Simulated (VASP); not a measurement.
Runs of VASP 6.6.1 on GdO. The structure is that of space group F-43m (No. 216), or close to it. The cells are those of the table. 

```csv
cell,gap on the mesh (eV),pressure (GPa)
"a = 3.965 Å, angles 60.0°, 2 atoms",none,-10.4
"a = 3.818 Å, angles 60.0°, 2 atoms",none,-4.7
"a = 3.893 Å, angles 60.0°, 2 atoms",none,-8.1
"a = 3.574 Å, angles 60.0°, 2 atoms",none,(a)
```

Alike in all rows: task single point; level PBE; potentials or basis VASP PAW PBE potentials, release 64 (Gd, O); no spin polarisation; k mesh 12 × 12 × 12; cutoff (eV) 600; smearing fermi-dirac 0.03 eV.

Question: Estimate the missing entries.

Answer: (a) 15.6.

Caveats: spin-orbit coupling is left out, which moves the levels of the heavy elements; the run has no spin polarisation; semilocal functionals describe open f shells poorly, which spoils levels, moments and volumes; the cell stands under tension (at least some runs); the cell stands under pressure (at least some runs).

A k mesh can miss the band edges, and the runs leave out spin-orbit coupling on Gd.

A gap of «none» marks levels without a gap at the run's occupations.

Run times: 4 timed runs behind this (PBE single point; inputs of 2 atoms) took 51 s to 3 min of wall time each, on one MPI rank of Intel Xeon 8481C. Launch command: `mpirun -np 1 vasp_std > vasp.out`. The hosts were shared with other jobs.
